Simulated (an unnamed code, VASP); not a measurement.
## SrMn2: VASP beside the unnamed code

The input INCAR:

```
PREC = Accurate ; ENCUT = 600
EDIFF = 1E-7 ; ISMEAR = 0
SIGMA = 0.1 ; LREAL = False
LASPH = True ; NELM = 150
ALGO = Fast ; ISIF = 3
LWAVE = False ; LCHARG = False
ISPIN = 2 ; MAGMOM = 0 3.53 3.53
LORBIT = 11 ; LMAXMIX = 4
GGA = PE ; IBRION = 2
NSW = 90 ; EDIFFG = -0.04
```

File KPOINTS:

```
Automatic mesh
0
Gamma
  6 6 6
```

POSCAR

```
SrMn2
1.0
    0.0000000000      3.0616986226      3.0616986226
    3.0616986226      0.0000000000      3.0616986226
    3.0616986226      3.0616986226      0.0000000000
Sr Mn
1 2
Direct
    0.0000000000      0.0000000000      0.0000000000
    0.2500000000      0.2500000000      0.2500000000
    0.7500000000      0.7500000000      0.7500000000
```

Input for the unnamed code:

```yaml
crystal:
  lattice:
    - [0.0, 3.0616986226, 3.0616986226]
    - [3.0616986226, 0.0, 3.0616986226]
    - [3.0616986226, 3.0616986226, 0.0]
  atoms:
    - { symbol: Sr, position: [0.0, 0.0, 0.0] }
    - { symbol: Mn, position: [0.25, 0.25, 0.25], spin: 3.53 }
    - { symbol: Mn, position: [0.75, 0.75, 0.75], spin: 3.53 }
basis:
  ecutwfc: 420
kpoints:
  mp_grid: { grid: [6, 6, 6] }
hamiltonian:
  xc: pbe
scf:
  occupations: { method: gaussian, width: 0.1 }
  lower_state_search: "off"
output:
  forces: true
  stress: true
  eigenvalues: true
  populations: true
magnetization:
  spin_polarized: true
relax:
  adjacent_minimum: "off"
  f_tol: 0.04
  max_steps: 70
  cell: { stress_tol: 0.4 }
```

Alike in both runs: task relaxation of cell and atoms; functional PBE; k mesh 6 × 6 × 6; occupations gaussian, width 0.1 eV; collinear spin.

|  | VASP | unnamed code |
| --- | --- | --- |
| version | VASP 6.6.1 | unnamed code |
| potentials or method | VASP PAW PBE potentials, release 64 (Sr_sv, Mn_pv), cutoff 600 eV | scalar-relativistic, plane waves, PAW |
| valence electrons in the cell | 36 | 40 |

The unnamed code gave:

* gap on the k mesh at the Fermi level, each at its own relaxed structure (eV): none
* net moment per atom (μB): 2.80
* size of the moment on the site where the two differ most (μB): 4.21
* relaxed volume (Å³/atom): 32.08
* relaxed length of the cell vector where the two differ most in proportion (Å): 5.144

Q: What did VASP give for the same quantities?

A: gap on the k mesh at the Fermi level, each at its own relaxed structure (eV): none; net moment per atom (μB): 2.80; size of the moment on the site where the two differ most (μB): 4.03; relaxed volume (Å³/atom): 31.42; relaxed length of the cell vector where the two differ most in proportion (Å): 5.109.

Site moments also hang on the region over which each program counts them. A gap of «none» marks a metal or a gap that the smearing closes. VASP's potentials hold 36 valence electrons a cell and the unnamed code's 40, so a difference there can come from the potentials and not from the codes.

Noted on VASP's run: the volume moved by over 15 %.

Cost of the runs:

- unnamed code: 35 s of wall time on 1 thread of an Intel Xeon Platinum 8375C (Ice Lake), started by `dft run input.yaml --threads 1 --pin off --max-ram 2560MiB --backend cpu --events-out ev --progress --plain --runs-dir out`.

Each run was timed once on a host shared with other jobs, which can slow it. The unnamed code's time covers its whole relaxation, of 8 steps. The unnamed code was a development build.
